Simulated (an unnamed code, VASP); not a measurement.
One calculation of NaH, two programs

```
Na H
1.0
     2.99229   -0.32021   -0.32021
    -0.32021    2.99229   -0.32021
    -0.32021   -0.32021    2.99229
Na H
1 1
Direct
  0.00000 0.00000 0.00000
  0.50000 0.50000 0.50000
```

Alike in both runs: task single point; functional LDA; k mesh 12 × 12 × 12; occupations gaussian, width 0.05 eV; no spin polarisation.

```csv
,VASP,unnamed code
version,VASP 6.6.1,unnamed code
potentials or method,"VASP PAW LDA potentials, release 64 (Na_pv, H)","scalar-relativistic, plane waves, PAW"
plane-wave cutoff (eV),520,420
valence electrons in the cell,8,10
```

```tsv
	VASP	unnamed code	unnamed code less VASP
gap on the k mesh at the Fermi level (eV)	1.46	1.47	+0.006
least direct gap on the mesh (eV)	4.30	4.30	+0.006
pressure (GPa)	1.5	1.5	+0.04
traceless stress, the component that is largest in VASP (GPa)	2.38	2.34	-0.043
```

LDA's correlation is that of Perdew and Zunger in VASP and of Perdew and Wang (1992) in the unnamed code. VASP's potentials hold 8 valence electrons a cell and the unnamed code's 10, so a difference there can come from the potentials and not from the codes.

Cost of the runs:

|  | VASP | unnamed code |
| --- | --- | --- |
| wall time | not given | 2.5 s |
| run on | 1 core | 1 thread |
| processor | Intel Xeon Platinum 8259CL (Skylake/Cascade Lake) | not recorded |
| launch command | `mpirun -np 1 vasp_std > vasp.out` | `dft run input.yaml --threads 1 --pin off --max-ram 1228MiB --backend cpu --events-out ev --progress --plain --runs-dir out` |

Each run was timed once on a host shared with other jobs, which can slow it. A time includes anything else that the run computed. The unnamed code was a development build. These times show the scale of the cost.
